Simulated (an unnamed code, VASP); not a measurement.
**La2LuN3: VASP beside the unnamed code**

```
La Lu N
1.0
     5.22057    0.00000    0.00000
     0.00000    5.22057    0.00000
     0.00000    0.00000    4.62865
La Lu N
2 1 3
Direct
  0.50000 0.00000 0.00000
  0.00000 0.50000 0.00000
  0.00000 0.00000 0.50000
  0.50000 0.00000 0.50000
  0.00000 0.50000 0.50000
  0.00000 0.00000 0.00000
```

Alike in both runs: functional PBE; k mesh 8 × 8 × 8; occupations gaussian, width 0.1 eV; no spin polarisation.

The unnamed code relaxed the structure, and its values are those at the end. VASP's run is a single point on that final structure, the one shown.

|  | VASP | unnamed code |
| --- | --- | --- |
| version | VASP 6.6.1 | unnamed code |
| potentials or method | VASP PAW PBE potentials, release 64 (La, Lu, N) | scalar-relativistic, plane waves, PAW |
| plane-wave cutoff (eV) | 520 | 420 |
| valence electrons in the cell | 62 | 62 |

The unnamed code gave:

* gap on the k mesh at the Fermi level (eV): none
* pressure (GPa): 0.0

Q: Estimate VASP's values.

A: gap on the k mesh at the Fermi level (eV): none; pressure (GPa): 0.1.

A gap of «none» marks a metal or a gap that the smearing closes. With one functional, cell and mesh, what is left measures potentials, basis and numerics.

Neither program's run includes spin-orbit coupling.

How long it took:

|  | VASP | unnamed code |
| --- | --- | --- |
| wall time | not given | 5.2 min |
| run on | 1 core | 1 thread |
| processor | AMD EPYC 7R13 | Arm Neoverse N1 |
| launch command | `mpirun -np 1 vasp_std > vasp.out` | `dft run input.yaml --threads 1 --pin off --max-ram 2560MiB --backend cpu --events-out ev --progress --plain --runs-dir out` |

Each run was timed once on a host shared with other jobs, which can slow it. The unnamed code's time covers its whole relaxation, of 5 steps. The unnamed code was a development build.
